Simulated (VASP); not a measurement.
Input of a VASP 6.6.1 run:

File INCAR:

```
ALGO = Normal
EDIFF = 1E-6
ENCUT = 600
GGA = PE
GGA_COMPAT = False
ISIF = 2
ISMEAR = 0
LASPH = True
LCHARG = False
LREAL = False
LWAVE = False
NBANDS = 32
NELM = 120
PREC = Accurate
SIGMA = 0.2
```

File KPOINTS:

```
k-points
0
Gamma
  3 3 3
```

POSCAR

```
Rb2BrF3
1.0
    4.2686463561      0.0000000000      0.0000000000
    0.0000000000      4.2686463561      0.0000000000
    0.0000000000      0.0000000000      8.7511188177
Rb Br F
2 1 3
Direct
    0.0000000000      0.5000000000      0.1872548685
    0.5000000000      0.0000000000      0.8127451315
    0.0000000000      0.0000000000      0.5000000000
    0.5000000000      0.5000000000      0.0000000000
    0.0000000000      0.0000000000      0.0000000000
    0.5000000000      0.5000000000      0.5000000000
```

Potentials or basis: VASP PAW PBE potentials, release 64 (Rb_sv, Br, F).

Launch:

```console
$ cat potpaw_PBE.64/Rb_sv/POTCAR potpaw_PBE.64/Br/POTCAR potpaw_PBE.64/F/POTCAR > POTCAR
$ mpirun -np 1 vasp_std > vasp.out
```

Problem. Predict the largest force.

Solution. 0.007 eV/Å.

Problem. Predict the band gap on the k mesh.

Solution. Zero (bands 23 and 24 overlap by 0.42 eV).

Problem. What does it give for the pressure?

Solution. 0.1 GPa.

Forces on the atoms (eV/Å):
```
Rb   0.000  0.000 -0.007
Rb   0.000  0.000  0.007
Br   0.000  0.000  0.000
F    0.000  0.000  0.000
F    0.000  0.000  0.000
F    0.000  0.000  0.000
```

Caveat: the k points lie up to 0.49 Å⁻¹ apart.

The PBE single point behind this (6 atoms in its input) took 62 s of wall time on one MPI rank of Intel Xeon (Emerald Rapids). The host was shared, so the time is rough.
